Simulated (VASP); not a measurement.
Input of a VASP 6.6.1 run:

INCAR

```
PREC     = Accurate       # precision mode
ENCUT    = 500            # plane-wave cutoff, eV
EDIFF    = 1E-6           # SCF threshold, eV
ISMEAR   = 0              # smearing method
SIGMA    = 0.018000000000000002 # smearing width, eV
LREAL    = F              # projectors in reciprocal space
LASPH    = T              # aspherical terms in the spheres
NELM     = 120            # most SCF steps
ALGO     = Normal         # electronic algorithm
ISIF     = 2              # what is computed and relaxed
LWAVE    = F              # write WAVECAR
LCHARG   = F              # write CHGCAR
GGA      = PE             # functional
NBANDS   = 18             # bands
GGA_COMPAT= F
```

Contents of KPOINTS:

```
regular mesh
0
Gamma
  7 7 7
```

POSCAR

```
BiTe
1.0
    2.4227077728      1.3987509848      3.3172919545
   -2.4227077728      1.3987509848      3.3172919545
    0.0000000000     -2.7975019696      3.3172919545
Bi Te
1 1
Direct
    0.5000000000      0.5000000000      0.5000000000
    0.0000000000      0.0000000000      0.0000000000
```

Potentials or basis: VASP PAW PBE potentials, release 64 (Bi_d, Te).

Launch:

```console
$ cat potpaw_PBE.64/Bi_d/POTCAR potpaw_PBE.64/Te/POTCAR > POTCAR
$ mpirun -np 1 vasp_std > vasp.out
```

Task: Predict the pressure.

Result: 0.1 GPa.

Task: What does it give for the band gap on the k mesh?

Result: Zero (an odd number of electrons rules out a gap without spin polarisation).

Stress tensor (GPa, compression positive):
```
 0.20  0.00  0.00
 0.00  0.20  0.00
 0.00  0.00 -0.05
```

Caveat: spin-orbit coupling is left out, which moves the levels of the heavy elements; an odd number of electrons without spin polarisation forces a metal; a magnetic or distorted state may lie lower.

Run time: the PBE single point behind this (2 atoms in its input) took 22 s (wall time) on one MPI rank of Intel Xeon 8481C. The host was shared with other jobs.
